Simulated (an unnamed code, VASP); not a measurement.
## Two plane-wave programs on BiN

```
Bi N
1.0
     2.90079    0.00000    0.00000
    -1.45040    2.51216    0.00000
     0.00000    0.00000    4.99798
Bi N
1 1
Direct
  0.00000 0.00000 0.50000
  0.66667 0.33333 0.00000
```

Change from the starting cell: species swapped into the AgPt type (P-6m2, No. 187).

Alike in both runs: task relaxation of cell and atoms; functional PBE; k mesh 6 × 6 × 4; occupations gaussian, width 0.1 eV; no spin polarisation.

|  | VASP | unnamed code |
| --- | --- | --- |
| version | VASP 6.6.1 | unnamed code |
| potentials or method | VASP PAW PBE potentials, release 64 (Bi_d, N) | scalar-relativistic, plane waves, PAW |
| plane-wave cutoff (eV) | 600 | 420 |
| valence electrons in the cell | 20 | 20 |

|  | VASP | unnamed code | unnamed code less VASP |
| --- | --- | --- | --- |
| gap on the k mesh at the Fermi level, each at its own relaxed structure (eV) | none | none | - |
| relaxed volume (Å³/atom) | 17.07 | 17.15 | +0.074 |
| relaxed length of the cell vector where the two differ most in proportion (Å) | 3.455 | 3.464 | +0.0087 |

A gap of «none» marks a metal or a gap that the smearing closes.

The k mesh is coarse, so the values compare programs but aren't converged. Neither program's run includes spin-orbit coupling.

Run times:

|  | VASP | unnamed code |
| --- | --- | --- |
| wall time | not given | 19 s |
| run on | 1 core | 1 thread |
| processor | Intel Xeon 6975P-C (Granite Rapids) | Arm Neoverse V2 |
| launch command | `mpirun -np 1 vasp_std > vasp.out` | `dft run input.yaml --threads 1 --pin off --max-ram 2048MiB --backend cpu --events-out ev --progress --plain --runs-dir out` |

Each time is that of a single run on a host shared with other jobs, which can slow it. The unnamed code's time covers its whole relaxation, of 14 steps. The unnamed code was a development build. These times show the scale of the cost.
